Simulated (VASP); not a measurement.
A run of VASP 6.6.1:

Contents of INCAR:

```
PREC = Accurate ; ENCUT = 400
EDIFF = 1E-6 ; ISMEAR = 0
SIGMA = 0.04 ; LREAL = F
LASPH = T ; NELM = 120
ALGO = Normal ; ISIF = 2
LWAVE = F ; LCHARG = F
LDIPOL = T ; IDIPOL = 3
DIPOL = 0.5 0.5 0.497 ; GGA = PE
IVDW = 12 ; NBANDS = 33
GGA_COMPAT = F ; NELMDL = -8
```

The input KPOINTS:

```
regular mesh
0
Gamma
  12 12 1
```

Contents of POSCAR:

```
ZrSeS
1.0
    3.6484482551      0.0000000000      0.0000000000
   -1.8242241276      3.1596488733      0.0000000000
    0.0000000000      0.0000000000     24.2600000000
S Zr Se
2 2 2
Direct
    0.3333333333      0.6666666667      0.3149425901
    0.6666666667      0.3333333333      0.4351489837
    0.0000000000      0.0000000000      0.3750063684
    0.0000000000      0.0000000000      0.6194839085
    0.3333333333      0.6666666667      0.5520464126
    0.6666666667      0.3333333333      0.6872958917
```

Potentials or basis: VASP PAW PBE potentials, release 64 (S, Zr_sv, Se).

Command:

```sh
$ cat potpaw_PBE.64/S/POTCAR potpaw_PBE.64/Zr_sv/POTCAR potpaw_PBE.64/Se/POTCAR > POTCAR
$ mpirun -np 1 vasp_std > vasp.out
```

Hardware: 1 thread of Intel Xeon 8481C, with other jobs on the host.

Q: How long does it take, and how much memory?

A: Wall time 5.5 min on 1 thread of Intel Xeon 8481C, with other jobs on the host, peak memory 0.36 GiB. Counts: scf iterations 28, k points 19.
